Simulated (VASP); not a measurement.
# TiH4 (Cmmm) in VASP: a series of runs

Runs on TiH4. Level: PBE. Tasks: single point.

All numbers are computed with VASP 6.6.1; they aren't measurements. Logs are shortened: lines on timing, memory, paths and dates and some standing lists are left out, and cuts for length are marked.

### 1 The cell of the first run

It takes space group Cmmm (No. 65, orthorhombic). The conventional cell has a = 3.420 Å, b = 5.578 Å, c = 3.345 Å, α = 90.00°, β = 90.00°, γ = 90.00°. Ti (site symmetry mmm) has 10 H at 1.84 to 1.93 Å within 2.4 Å. H (site symmetry m2m) has 7 H at 1.79 to 2.12 Å and 3 Ti at 1.89 to 1.93 Å within 2.4 Å. Within 2.0 Å of H (site symmetry 2mm) lie 2 H at 1.53 to 1.89 Å and 2 Ti at 1.84 Å.

### 2 Single point, PBE

Contents of INCAR:

```
SYSTEM = TiH4
PREC = Accurate
ENCUT = 500
EDIFF = 1E-6
ISMEAR = 0
SIGMA = 0.2
LREAL = .FALSE.
LASPH = .TRUE.
NELM = 120
ALGO = Normal
ISIF = 2
LWAVE = .FALSE.
LCHARG = .FALSE.
GGA = PE
NBANDS = 27
GGA_COMPAT = .FALSE.
```

Contents of KPOINTS:

```
regular mesh
0
G
  8 8 4
  0 0 0
```

Contents of POSCAR:

```
TiH4
1.0
    1.7098143815     -2.7890700238      0.0000000000
    1.7098143815      2.7890700238      0.0000000000
    0.0000000000      0.0000000000      6.6902955232
Ti H
2 8
Direct
    0.5000000000      0.5000000000      0.2500000000
    0.5000000000      0.5000000000      0.7500000000
    0.8393540512      0.1606459488      0.2500000000
    0.8393540512      0.1606459488      0.7500000000
    0.2760664188      0.2760664188      0.5000000000
    0.2760664188      0.2760664188      0.0000000000
    0.7239335812      0.7239335812      0.0000000000
    0.7239335812      0.7239335812      0.5000000000
    0.1606459488      0.8393540512      0.2500000000
    0.1606459488      0.8393540512      0.7500000000
```

Potentials or basis: VASP PAW PBE potentials, release 64 (Ti_sv, H).

Run with:

```bash
cat potpaw_PBE.64/Ti_sv/POTCAR potpaw_PBE.64/H/POTCAR > POTCAR
mpirun -np 1 vasp_std > vasp.out
```

OUTCAR:

```text
SYSTEM = TiH4
   PREC = Accurate
   ENCUT = 500
   EDIFF = 1E-6
   ISMEAR = 0
   LREAL = .FALSE.
   LASPH = .TRUE.
   NELM = 120
   ISIF = 2
   GGA = PE

 ion  position               nearest neighbor table
   1  0.500  0.500  0.250-   5 1.84   6 1.84   7 1.84   8 1.84   3 1.89   9 1.89
   2  0.500  0.500  0.750-   5 1.84   6 1.84   7 1.84   8 1.84   4 1.89  10 1.89
   3  0.839  0.161  0.250-   1 1.89
   4  0.839  0.161  0.750-   2 1.89
   5  0.276  0.276  0.500-   1 1.84   2 1.84
   6  0.276  0.276  0.000-   1 1.84   2 1.84
   7  0.724  0.724  0.000-   1 1.84   2 1.84
   8  0.724  0.724  0.500-   1 1.84   2 1.84
   9  0.161  0.839  0.250-   1 1.89
  10  0.161  0.839  0.750-   2 1.89

  LATTYP: Found a base centered orthorhombic cell.
 ALAT       =     3.4196287630
 B/A-ratio  =     1.6312121678
 C/A-ratio  =     1.9564391303

  Lattice vectors:

 A1 = (   1.7098143815,  -2.7890700238,   0.0000000000)
 A2 = (   1.7098143815,   2.7890700238,   0.0000000000)
 A3 = (   0.0000000000,   0.0000000000,   6.6902955232)

Analysis of symmetry for initial positions (statically):
=====================================================================
 Subroutine PRICEL returns following result:

  LATTYP: Found a base centered orthorhombic cell.
 ALAT       =     3.4196287630
 B/A-ratio  =     1.6312121678
 C/A-ratio  =     0.9782195652

  Lattice vectors:

 A1 = (   1.7098143815,  -2.7890700238,   0.0000000000)
 A2 = (   1.7098143815,   2.7890700238,   0.0000000000)
 A3 = (   0.0000000000,   0.0000000000,   3.3451477616)

   2 primitive cells build up your supercell.

 Routine SETGRP: Setting up the symmetry group for a
 base centered orthorhombic supercell.

 Subroutine GETGRP returns: Found  8 space group operations
 (whereof  8 operations were pure point group operations)
 out of a pool of  8 trial point group operations.

The static configuration has the point symmetry D_2h.

Analysis of symmetry for dynamics (positions and initial velocities):
=====================================================================
 Subroutine PRICEL returns following result:

  LATTYP: Found a base centered orthorhombic cell.
 ALAT       =     3.4196287630
 B/A-ratio  =     1.6312121678
 C/A-ratio  =     0.9782195652

  Lattice vectors:

 A1 = (   1.7098143815,  -2.7890700238,   0.0000000000)
 A2 = (   1.7098143815,   2.7890700238,   0.0000000000)
 A3 = (   0.0000000000,   0.0000000000,   3.3451477616)

   2 primitive cells build up your supercell.

 Routine SETGRP: Setting up the symmetry group for a
 base centered orthorhombic supercell.

 Subroutine GETGRP returns: Found  8 space group operations
 (whereof  8 operations were pure point group operations)
 out of a pool of  8 trial point group operations.

The dynamic configuration has the point symmetry D_2h.

 Subroutine INISYM returns: Found  8 space group operations
 (whereof  8 operations are pure point group operations),
 and found     2 'primitive' translations

----------------------------------------------------------------------------------------

                                     Primitive cell

  volume of cell :      31.9046

  direct lattice vectors                    reciprocal lattice vectors
     1.709814381 -2.789070024  0.000000000     0.292429404 -0.179271225  0.000000000
     1.709814381  2.789070024  0.000000000     0.292429404  0.179271225  0.000000000
     0.000000000  0.000000000  3.345147762     0.000000000  0.000000000  0.298940457

  length of vectors
     3.271448734  3.271448734  3.345147762     0.343006018  0.343006018  0.298940457

  position of ions in fractional coordinates (direct lattice)
     0.500000000  0.500000000  0.500000000
     0.839354051  0.160645949  0.500000000
     0.276066419  0.276066419  1.000000000
     0.723933581  0.723933581  0.000000000
     0.160645949  0.839354051  0.500000000

  ion indices of the primitive-cell ions
   primitive index   ion index
                 1           1
                 2           3
                 3           5
                 4           7
                 5           9

----------------------------------------------------------------------------------------

 KPOINTS: regular mesh

Automatic generation of k-mesh.
 Grid dimensions read from file:
 generate k-points for:    8    8    4

 Generating k-lattice:

  Cartesian coordinates                     Fractional coordinates (reciprocal lattice)
     0.036553675 -0.022408903  0.000000000     0.125000000  0.000000000  0.000000000
     0.036553675  0.022408903  0.000000000     0.000000000  0.125000000  0.000000000
     0.000000000  0.000000000  0.037367557     0.000000000  0.000000000  0.250000000

  Length of vectors
     0.042875752  0.042875752  0.037367557

  Shift w.r.t. Gamma in fractional coordinates (k-lattice)
     0.000000000  0.000000000  0.000000000

 Subroutine IBZKPT returns following result:
 ===========================================

 Found     63 irreducible k-points:

 Following reciprocal coordinates:
            Coordinates               Weight
  0.000000  0.000000  0.000000      1.000000
  0.125000  0.000000  0.000000      4.000000
  0.250000  0.000000  0.000000      4.000000
  0.375000  0.000000  0.000000      4.000000
  0.500000  0.000000  0.000000      2.000000
  0.125000  0.125000  0.000000      2.000000
[... 16 lines left out ...]
  0.125000  0.000000  0.250000      8.000000
  0.250000  0.000000  0.250000      8.000000
 [... further k-points ...]
   k-points           NKPTS =     63   k-points in BZ     NKDIM =     63   number of bands    NBANDS=     27
   number of dos      NEDOS =    301   number of ions     NIONS =     10
   total plane-waves  NPLWV =  28800
   dimension x,y,z NGX =    24 NGY =   24 NGZ =   50
   dimension x,y,z NGXF=    48 NGYF=   48 NGZF=  100
   ions per type =               2   8
   NGX,Y,Z   is equivalent  to a cutoff of  12.20, 12.20, 12.42 a.u.
   NGXF,Y,Z  is equivalent  to a cutoff of  24.39, 24.39, 24.85 a.u.
 SYSTEM =  TiH4
   PREC   = accura    normal or accurate (medium, high low for compatibility)
   ISTART =      0    job   : 0-new  1-cont  2-samecut
   ICHARG =      2    charge: 1-file 2-atom 10-const
   ISPIN  =      1    spin polarized calculation?
   LNONCOLLINEAR =      F non collinear calculations
   LSORBIT =      F    spin-orbit coupling
   LASPH  =      T    aspherical Exc in radial PAW
   ENCUT  =  500.0 eV  36.75 Ry    6.06 a.u.   5.96  5.96 12.20*2*pi/ulx,y,z
   NELM   =    120;   NELMIN=  2; NELMDL= -5     # of ELM steps
   EDIFF  = 0.1E-05   stopping-criterion for ELM
   LREAL  =      F    real-space projection
   EDIFFG = 0.1E-04   stopping-criterion for IOM
   NSW    =      0    number of steps for IOM
   IBRION =     -1    ionic relax: 0-MD 1-quasi-New 2-CG
   NFREE  =      0    steps in history (QN), initial steepest desc. (CG)
   ISIF   =      2    stress and relaxation
   ISYM   =      2    0-nonsym 1-usesym 2-fastsym
   POTIM  = 0.5000    time-step for ionic-motion
   TEBEG  =    0.0;   TEEND  =   0.0 temperature during run
   PSTRESS=    0.0 pullay stress
   NELECT =      32.0000    total number of electrons
   NUPDOWN=      -1.0000    fix difference up-down
   EMIN   =  10.00;   EMAX   =-10.00  energy-range for DOS
   EFERMI =   0.00;   METHOD = LEGACY
   ISMEAR =     0;   SIGMA  =   0.20  broadening in eV -4-tet -1-fermi 0-gaus
   EFERMI_NEDOS =   21; number of points for ismear=-14 and -15
   IALGO  =     38    algorithm
   IMIX   =      4    mixing-type and parameters
     AMIX     =   0.40;   BMIX     =  1.00
     AMIX_MAG =   1.60;   BMIX_MAG =  1.00
  volume/ion in A,a.u.               =       6.38        43.06
  Fermi-wavevector in a.u.,A,eV,Ry     =   1.300659  2.457890 23.017180  1.691715
  Thomas-Fermi vector in A             =   2.431844
   LORBIT       =      0    0 simple, 1 ext, 2 COOP (PROOUT), +10 PAW based schemes
   GGA     = PE    functional components
   LHFCALC =     F    Hartree Fock is set to
   AEXX    =    0.0000 exact exchange contribution
   IVDW    =     0    specifies the selected vdW correction
   LEPSILON=     F    determine dielectric tensor
   LRPA    =     F    only Hartree local field effects (RPA)
 non-spin polarized calculation
 Gauss-broadening in eV      SIGMA  =   0.20
  energy-cutoff  :      500.00
  volume of cell :       63.81
 maximum number of plane-waves:      1648
   NGX = 11   NGY = 11   NGZ = 25

 number of electron      32.0000000 magnetization

 Free energy of the ion-electron system (eV)
  ---------------------------------------------------
  ext. energy  EPLUGINS =         0.00000000
  ---------------------------------------------------
  free energy    TOTEN  =       -42.61821416 eV

  energy without entropy =      -42.58405551  energy(sigma->0) =      -42.60113483

 E-fermi :   4.7217     XC(G=0): -10.5716

 val. band max:        4.7126078074   @ k =   0.5000   0.5000   0.2500
 cond. band min:       4.7702763798   @ k =  -0.3750   0.3750   0.2500
 fundamental gap:      0.0576685724
 Fermi energy:         4.7216508149

 k-point     1 :       0.0000    0.0000    0.0000
  band No.  band energies     occupation
      1     -52.5084      2.00000
      2     -52.4986      2.00000
      3     -28.8314      2.00000
      4     -28.8293      2.00000
      5     -28.8222      2.00000
      6     -28.6860      2.00000
[... 19 lines left out ...]
     26      11.6270      0.00000
     27      12.9540      0.00000

 k-point     2 :       0.1250    0.0000    0.0000
  band No.  band energies     occupation
      1     -52.5058      2.00000
      2     -52.4960      2.00000
      3     -28.8426      2.00000
      4     -28.8352      2.00000
      5     -28.8280      2.00000
      6     -28.6836      2.00000
[... 19 lines left out ...]
     26      12.0187      0.00000
     27      12.1529      0.00000

 k-point     3 :       0.2500    0.0000    0.0000
  band No.  band energies     occupation
      1     -52.4995      2.00000
      2     -52.4897      2.00000
      3     -28.8787      2.00000
      4     -28.8703      2.00000
      5     -28.8196      2.00000
      6     -28.6779      2.00000
[... 19 lines left out ...]
     26      11.0838      0.00000
     27      13.4168      0.00000

 k-point     4 :       0.3750    0.0000    0.0000
  band No.  band energies     occupation
      1     -52.4931      2.00000
      2     -52.4835      2.00000
      3     -28.9205      2.00000
      4     -28.9107      2.00000
      5     -28.8112      2.00000
      6     -28.6733      2.00000
[... 19 lines left out ...]
     26      11.6068      0.00000
     27      12.6840      0.00000
[... 516 lines left out ...]
      4     -28.8233      2.00000
      5     -28.8104      2.00000
      6     -28.7076      2.00000
[... 19 lines left out ...]
     26      12.2205      0.00000
     27      13.7187      0.00000

 k-point    23 :       0.1250    0.0000    0.2500
  band No.  band energies     occupation
      1     -52.5044      2.00000
      2     -52.4974      2.00000
      3     -28.8415      2.00000
      4     -28.8363      2.00000
      5     -28.8070      2.00000
      6     -28.7050      2.00000
[... 19 lines left out ...]
     26      11.5734      0.00000
     27      13.7375      0.00000

 k-point    24 :       0.2500    0.0000    0.2500
  band No.  band energies     occupation
      1     -52.4980      2.00000
      2     -52.4912      2.00000
      3     -28.8775      2.00000
      4     -28.8716      2.00000
      5     -28.7991      2.00000
      6     -28.6989      2.00000
[... 19 lines left out ...]
     26      10.6475      0.00000
     27      13.6817      0.00000

 [... further k-points ...]

------------------------ aborting loop because EDIFF is reached ----------------------------------------

  FORCE on cell =-STRESS in cart. coord.  units (eV):
  Direction    XX          YY          ZZ          XY          YZ          ZX
  --------------------------------------------------------------------------------------
  -------------------------------------------------------------------------------------
  Total        0.1819215     -0.1926807     -0.2359128      0.0000000      0.0000000      0.0000000
  in kB        4.5678416     -4.8379910     -5.9235011      0.0000000      0.0000000      0.0000000
  external PRESSURE =      -2.0645502 kB  Pullay stress =       0.0000000 kB

 VOLUME and BASIS-vectors are now :
 -----------------------------------------------------------------------------
  energy-cutoff  :      500.00
  volume of cell :       63.81
      direct lattice vectors                 reciprocal lattice vectors
     1.709814381 -2.789070024  0.000000000     0.292429404 -0.179271225  0.000000000
     1.709814381  2.789070024  0.000000000     0.292429404  0.179271225  0.000000000
     0.000000000  0.000000000  6.690295523     0.000000000  0.000000000  0.149470228

 POSITION                                       TOTAL-FORCE (eV/Angst)
 -----------------------------------------------------------------------------------
      1.70981      0.00000      1.67257         0.000000      0.000000     -0.000000
      1.70981      0.00000      5.01772         0.000000      0.000000      0.000000
      1.70981     -1.89296      1.67257         0.000000     -0.006886     -0.000000
      1.70981     -1.89296      5.01772         0.000000     -0.006886      0.000000
      0.94404      0.00000      3.34515         0.016949      0.000000      0.000000
      0.94404      0.00000      0.00000         0.016949      0.000000      0.000000
      2.47558      0.00000      0.00000        -0.016949      0.000000     -0.000000
      2.47558      0.00000      3.34515        -0.016949      0.000000      0.000000
      1.70981      1.89296      1.67257         0.000000      0.006886      0.000000
      1.70981      1.89296      5.01772         0.000000      0.006886      0.000000
 -----------------------------------------------------------------------------------
    total drift:                               -0.000000     -0.000000     -0.000000

  FREE ENERGIE OF THE ION-ELECTRON SYSTEM (eV)
  ---------------------------------------------------
  free  energy   TOTEN  =       -42.6182141551 eV

  energy  without entropy=      -42.5840555082  energy(sigma->0) =      -42.60113483
```

Run time: 86 s. Hardware: 1 thread of Intel Xeon 8481C, shared host; peak memory 0.22 GiB.

What came out:

```yaml
Free_energy: -42.6182 eV
Pressure: -0.2 GPa
Largest_force: 0.017 eV/Å
Band_gap_on_the_k_mesh: zero (bands 16 and 17 overlap by 1.42 eV)
```

Forces in eV/Å, atoms in the order of the input:
```
Ti   0.000  0.000  0.000
Ti   0.000  0.000  0.000
H    0.000 -0.007  0.000
H    0.000 -0.007  0.000
H    0.017  0.000  0.000
H    0.017  0.000  0.000
H   -0.017  0.000  0.000
H   -0.017  0.000  0.000
H    0.000  0.007  0.000
H    0.000  0.007  0.000
```

Stress tensor (GPa, compression positive):
```
 0.46  0.00  0.00
 0.00 -0.48  0.00
 0.00  0.00 -0.59
```

Levels at points of the mesh, in eV from the Fermi level:
| k point | band 12 | band 13 | band 14 | band 15 | band 16 | band 17 | band 18 | band 19 | band 20 | band 21 |
| --- | --- | --- | --- | --- | --- | --- | --- | --- | --- | --- |
| (0.00, 0.00, 0.00) | -5.48 | -1.23 | -0.24 | -0.02 | 0.16 | 0.31 | 1.19 | 1.59 | 1.68 | 1.85 |
| (0.50, 0.00, 0.00) | -4.68 | -4.68 | -4.68 | -3.77 | 0.40 | 0.44 | 1.37 | 1.60 | 1.79 | 1.84 |
| (0.50, 0.50, 0.00) | -4.88 | -4.34 | -3.97 | -1.91 | -1.62 | 0.64 | 1.31 | 1.40 | 1.86 | 1.99 |
| (0.00, 0.00, 0.50) | -5.75 | -0.35 | -0.35 | -0.13 | -0.13 | 0.25 | 0.25 | 1.50 | 1.50 | 1.86 |
| (0.50, 0.00, 0.50) | -5.63 | -4.39 | -4.39 | -2.35 | -2.35 | 0.90 | 0.90 | 1.84 | 1.84 | 2.70 |
| (0.50, 0.50, 0.50) | -4.57 | -4.26 | -4.26 | -1.05 | -1.05 | -0.44 | -0.44 | 2.01 | 2.01 | 2.49 |

### 3 Single point, PBE

Contents of INCAR:

```
PREC = Accurate
ENCUT = 520
EDIFF = 1E-6
ISMEAR = 0
SIGMA = 0.1
LREAL = F
LASPH = T
NELM = 60
ALGO = Normal
ISIF = 2
LWAVE = F
LCHARG = F
GGA = PE
NBANDS = 16
```

Contents of KPOINTS:

```
Automatic mesh
0
Gamma
  4 4 8
```

Contents of POSCAR:

```
TiH4
1.0
    1.7565210800     -2.7447553960      0.0000000000
    1.7565210800      2.7447553960      0.0000000000
    0.0000000000      0.0000000000      3.2964918632
Ti H
1 4
Direct
    0.5000000000      0.5000000000      0.5000000000
    0.8441301082      0.1558698918      0.5000000000
    0.2715015406      0.2715015406      0.0000000000
    0.7284984594      0.7284984594      0.0000000000
    0.1558698918      0.8441301082      0.5000000000
```

Potentials or basis: VASP PAW PBE potentials, release 64 (Ti_sv, H).

Run with:

```bash
cat potpaw_PBE.64/Ti_sv/POTCAR potpaw_PBE.64/H/POTCAR > POTCAR
mpirun -np 1 vasp_std > vasp.out
```

Run time: 6.5 s. Hardware: 1 thread of Intel Xeon 6975P-C (Granite Rapids), shared host; peak memory 0.14 GiB.

Results (log left out):

| Property | Result |
| --- | --- |
| Free energy | -21.2791 eV |
| Pressure | -0.1 GPa |
| Band gap on the k mesh | zero (bands 8 and 9 overlap by 2.36 eV) |

Stress tensor (GPa, compression positive):
```
-0.10  0.00  0.00
 0.00 -0.17  0.00
 0.00  0.00  0.04
```

Levels at points of the mesh, in eV from the Fermi level:
| k point | band 5 | band 6 | band 7 | band 8 | band 9 | band 10 | band 11 | band 12 |
| --- | --- | --- | --- | --- | --- | --- | --- | --- |
| (0.00, 0.00, 0.00) | -10.28 | -5.18 | -0.35 | 0.33 | 1.60 | 1.68 | 1.93 | 2.56 |
| (0.50, 0.00, 0.00) | -6.66 | -6.35 | -4.44 | 0.51 | 1.51 | 1.65 | 1.69 | 2.91 |
| (0.50, 0.50, 0.00) | -7.71 | -4.65 | -4.26 | 0.77 | 0.88 | 1.30 | 2.05 | 2.97 |
| (0.00, 0.00, 0.50) | -8.08 | -6.47 | -1.48 | -0.10 | 0.48 | 1.22 | 2.09 | 2.52 |
| (0.50, 0.00, 0.50) | -4.82 | -4.75 | -4.48 | -3.50 | 0.47 | 1.77 | 2.08 | 4.76 |
| (0.50, 0.50, 0.50) | -5.47 | -4.48 | -3.58 | -2.25 | -1.55 | 2.00 | 2.11 | 5.38 |

Caveat: the k points lie up to 0.53 Å⁻¹ apart, too coarse for converged energies and pressures of a metal.

The gap in the log of VASP goes by the Fermi energy; the results here count the filled bands.